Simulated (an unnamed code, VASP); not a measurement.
**Two plane-wave programs on TaP3**

```
CELL_PARAMETERS angstrom
4.87468 0.00000 0.00000
-2.43734 4.22160 0.00000
0.00000 0.00000 6.52765
ATOMIC_POSITIONS crystal
Ta 0.00000 0.00000 0.00000
Ta 0.00000 0.00000 0.50000
P 0.40593 0.40593 0.25000
P 0.00000 0.40593 0.75000
P 0.59407 0.00000 0.25000
P 0.59407 0.59407 0.75000
P 0.00000 0.59407 0.25000
P 0.40593 0.00000 0.75000
```

Alike in both runs: functional PBE; k mesh 12 × 12 × 6; occupations gaussian, width 0.1 eV; no spin polarisation.

The unnamed code relaxed the structure, and its values are those at the end. VASP's run is a single point on that final structure, the one shown.

```csv
,VASP,unnamed code
version,VASP 6.6.1,unnamed code
potentials or method,"VASP PAW PBE potentials, release 64 (Ta_pv, P)","scalar-relativistic, plane waves, PAW"
plane-wave cutoff (eV),520,420
valence electrons in the cell,52,56
```

|  | VASP | unnamed code | unnamed code less VASP |
| --- | --- | --- | --- |
| gap on the k mesh at the Fermi level (eV) | none | none | - |
| pressure (GPa) | 0.0 | 0.0 | +0.04 |

A gap of «none» marks a metal or a gap that the smearing closes. VASP's potentials hold 52 valence electrons a cell and the unnamed code's 56, so a difference there can come from the potentials and not from the codes.

Spin-orbit coupling is off throughout.

Time and hardware:

|  | unnamed code | VASP |
| --- | --- | --- |
| wall time | 118 s | not given |
| run on | 1 thread | 1 core |
| processor | Arm Neoverse V1 | Intel Xeon 8259CL |
| launch command | `dft run input.yaml --threads 1 --pin off --max-ram 2560MiB --backend cpu --events-out ev --progress --plain --runs-dir out` | `mpirun -np 1 vasp_std > vasp.out` |

Each run was timed once on a shared host, so it is rough. The unnamed code's time covers its whole relaxation, of 4 steps. The unnamed code was a development build.
